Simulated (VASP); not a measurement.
# Ag (Pm-3m) in VASP: settings compared, part 2 of 2

VASP 6.6.1.

### Step 4. Electric field gradients, r2SCAN

POSCAR reads:

```
Ag
1.0
    2.7514544691      0.0000000000      0.0000000000
    0.0000000000      2.7514544691      0.0000000000
    0.0000000000      0.0000000000      2.7514544691
Ag
1
Direct
    0.0000000000      0.0000000000      0.0000000000
```

INCAR.step1 reads:

```
PREC = Accurate ; ENCUT = 520
ISMEAR = -1 ; SIGMA = 0.05
LREAL = False ; LASPH = True
NELM = 60 ; NBANDS = 12
GGA = PE ; ALGO = Normal
EDIFF = 1E-4 ; LWAVE = True
LCHARG = False
```

INCAR.step2 reads:

```
PREC = Accurate ; ENCUT = 520
EDIFF = 1E-8 ; ISMEAR = -1
SIGMA = 0.05 ; LREAL = False
LASPH = True ; NELM = 60
ALGO = Normal ; ISIF = 2
LWAVE = False ; LCHARG = False
METAGGA = R2SCAN ; LMIXTAU = True
LEFG = True ; NBANDS = 12
ISTART = 1
```

KPOINTS reads:

```
Automatic mesh
0
Gamma
  12 12 12
```

Potentials or basis: VASP PAW PBE potentials, release 64 (Ag).

Started as:

```
cat potpaw_PBE.64/Ag/POTCAR > POTCAR
cp INCAR.step1 INCAR
mpirun -np 1 vasp_std > vasp.out
cp INCAR.step2 INCAR
mpirun -np 1 vasp_std > vasp.out
```

OUTCAR:

```text
PREC = Accurate
   ENCUT = 520
   EDIFF = 1E-8
   ISMEAR = -1
   LREAL = False
   LASPH = True
   NELM = 60
   ISIF = 2
   METAGGA = R2SCAN
   ISTART = 1

 ion  position               nearest neighbor table
   1  0.000  0.000  0.000-

  LATTYP: Found a simple cubic cell.
 ALAT       =     2.7514544691

  Lattice vectors:

 A1 = (   2.7514544691,   0.0000000000,   0.0000000000)
[... 565 lines left out ...]
 -----------------------------------------------------------------------------------
    total drift:                                0.000000      0.000000      0.000000

  FREE ENERGIE OF THE ION-ELECTRON SYSTEM (eV)
  ---------------------------------------------------
  free  energy   TOTEN  =       -21.0106696534 eV

  energy  without entropy=      -21.0075731164  energy(sigma->0) =      -21.00912138

 Electric field gradients (V/A^2)
---------------------------------------------------------------------
 ion       V_xx      V_yy      V_zz      V_xy      V_xz      V_yz
---------------------------------------------------------------------
   1       0.000     0.000    -0.000     0.000    -0.000     0.000
---------------------------------------------------------------------

 Electric field gradients after diagonalization (V/A^2)
 (convention: |V_zz| > |V_xx| > |V_yy|)
----------------------------------------------------------------------
 ion       V_xx      V_yy      V_zz     asymmetry (V_yy - V_xx)/ V_zz
----------------------------------------------------------------------
   1       0.000     0.000    -0.000       0.777
----------------------------------------------------------------------

           NMR quadrupolar parameters

 Cq : quadrupolar parameter    Cq=e*Q*V_zz/h
 eta: asymmetry parameters     (V_yy - V_xx)/ V_zz
 Q  : nuclear electric quadrupole moment in mb (millibarn)
----------------------------------------------------------------------
 ion       Cq(MHz)       eta       Q (mb)
----------------------------------------------------------------------
   1      -0.000       0.777       1.000
----------------------------------------------------------------------
```

Run time: 56 s. Hardware: 1 thread of Intel Xeon Platinum 8375C at 2.90GHz (Ice Lake), shared host; peak memory 0.13 GiB.

Results:

| Item | Value |
| --- | --- |
| Free energy | -21.0107 eV |
| Pressure | -2.6 GPa |
| Band gap on the k mesh | zero (an odd number of electrons rules out a gap without spin polarisation) |
| Largest electric field gradient by atom | zero within the noise of the run |

Caveat: the PAW data sets were made with another functional, which shifts forces and pressure a little.

### Step 5. Electric field gradients, PBE, non-collinear spin, zero start, spin-orbit coupling

INCAR reads:

```
PREC = Accurate
ENCUT = 520
EDIFF = 1E-8
ISMEAR = -1
SIGMA = 0.05
LREAL = False
LASPH = True
NELM = 150
ALGO = Normal
ISIF = 2
LWAVE = False
LCHARG = False
LNONCOLLINEAR = True
MAGMOM = 0 0 0
LORBIT = 11
LSORBIT = True
GGA_COMPAT = False
LORBMOM = True
LMAXMIX = 4
GGA = PE
LEFG = True
NBANDS = 22
```

KPOINTS is that of step 4.

POSCAR is that of step 4.

Potentials or basis: VASP PAW PBE potentials, release 64 (Ag).

Started as:

```
cat potpaw_PBE.64/Ag/POTCAR > POTCAR
mpirun -np 1 vasp_ncl > vasp.out
```

OUTCAR:

```text
PREC = Accurate
   ENCUT = 520
   EDIFF = 1E-8
   ISMEAR = -1
   LREAL = False
   LASPH = True
   NELM = 150
   ISIF = 2
   LNONCOLLINEAR = True
   LORBIT = 11
   LSORBIT = True
   GGA = PE

 ion  position               nearest neighbor table
   1  0.000  0.000  0.000-

  LATTYP: Found a simple cubic cell.
 ALAT       =     2.7514544691

  Lattice vectors:

 A1 = (   2.7514544691,   0.0000000000,   0.0000000000)
 A2 = (   0.0000000000,   2.7514544691,   0.0000000000)
 A3 = (   0.0000000000,   0.0000000000,   2.7514544691)

Analysis of symmetry for initial positions (statically):
=====================================================================
[... 872 lines left out ...]
  1         0.000   0.000   0.000
 ----------------------------------------
            0.000   0.000   0.000

 Spin-Orbit-Coupling matrix elements

 Ion:    1  E_soc:     -0.0504776
 l=   1
     0.0000000    -0.0016369    -0.0016369
    -0.0016369     0.0000000    -0.0016369
    -0.0016369    -0.0016369     0.0000000
 l=   2
     0.0000000    -0.0011343     0.0000000    -0.0011343    -0.0056417
    -0.0011343     0.0000000    -0.0042312    -0.0011343    -0.0014104
     0.0000000    -0.0042312     0.0000000    -0.0042312     0.0000000
    -0.0011343    -0.0011343    -0.0042312     0.0000000    -0.0014104
    -0.0056417    -0.0014104     0.0000000    -0.0014104     0.0000000
 l=   3
     0.0000000     0.0000000     0.0000000     0.0000000     0.0000000     0.0000000     0.0000000
     0.0000000     0.0000000     0.0000000     0.0000000     0.0000000     0.0000000     0.0000000
     0.0000000     0.0000000     0.0000000     0.0000000     0.0000000     0.0000000     0.0000000
     0.0000000     0.0000000     0.0000000     0.0000000     0.0000000     0.0000000     0.0000000
     0.0000000     0.0000000     0.0000000     0.0000000     0.0000000     0.0000000     0.0000000
     0.0000000     0.0000000     0.0000000     0.0000000     0.0000000     0.0000000     0.0000000
     0.0000000     0.0000000     0.0000000     0.0000000     0.0000000     0.0000000     0.0000000

 total charge

# of ion       s       p       d       tot
------------------------------------------
    1        0.429   0.223   9.180   9.832

 magnetization (x)

# of ion       s       p       d       tot
------------------------------------------
    1       -0.000  -0.000   0.000  -0.000

 magnetization (y)

# of ion       s       p       d       tot
------------------------------------------
    1        0.000  -0.000   0.000  -0.000

 magnetization (z)

# of ion       s       p       d       tot
------------------------------------------
    1        0.000  -0.000   0.000   0.000
```

stdout:

```text
POSCAR found type information on POSCAR Ag
 POSCAR found :  1 types and       1 ions
 scaLAPACK will be used
 LDA part: xc-table for (Slater+PW92), standard interpolation
 POSCAR, INCAR and KPOINTS ok, starting setup
 FFT: planning ... GRIDC
 FFT: planning ... GRID_SOFT
 FFT: planning ... GRID
 WAVECAR not read
 entering main loop
ion   1
```

It took 61 s on 1 thread of Intel Xeon Platinum 8375C at 2.90GHz (Ice Lake), shared host; peak memory 0.19 GiB.

Results:

| Item | Value |
| --- | --- |
| Free energy | -2.4115 eV |
| Pressure | -0.2 GPa |
| Net moment | 0.00 μB per cell |
| Largest electric field gradient by atom | zero within the noise of the run |
| Valence electrons inside the program's atomic spheres | Ag 9.83 |

Moments on the atoms (μB; x, y, z):
```
Ag  0.00 0.00 0.00
```

### Step 6. Overview

| level | potentials or basis | spin | gap on the mesh (eV) | pressure (GPa) |
| --- | --- | --- | --- | --- |
| LDA | VASP PAW LDA potentials, release 64 (Ag) | off | none | -8.6 |
| PBEsol | VASP PAW PBE potentials, release 64 (Ag) | off | none | -5.3 |
| r2SCAN | VASP PAW PBE potentials, release 64 (Ag) | off | none | -2.6 |
| PBE | VASP PAW PBE potentials, release 64 (Ag) | non-collinear, zero start, SOC | - | -0.2 |

Alike in all rows: task electric field gradients; cell as given; k mesh 12 × 12 × 12; cutoff (eV) 520; smearing fermi-dirac 0.05 eV.

Caveats: the cell stands under tension (at least some runs); the PAW data sets were made with another functional, which shifts forces and pressure a little (at least some runs).

Absolute energies hang on the potentials; compare differences alone.
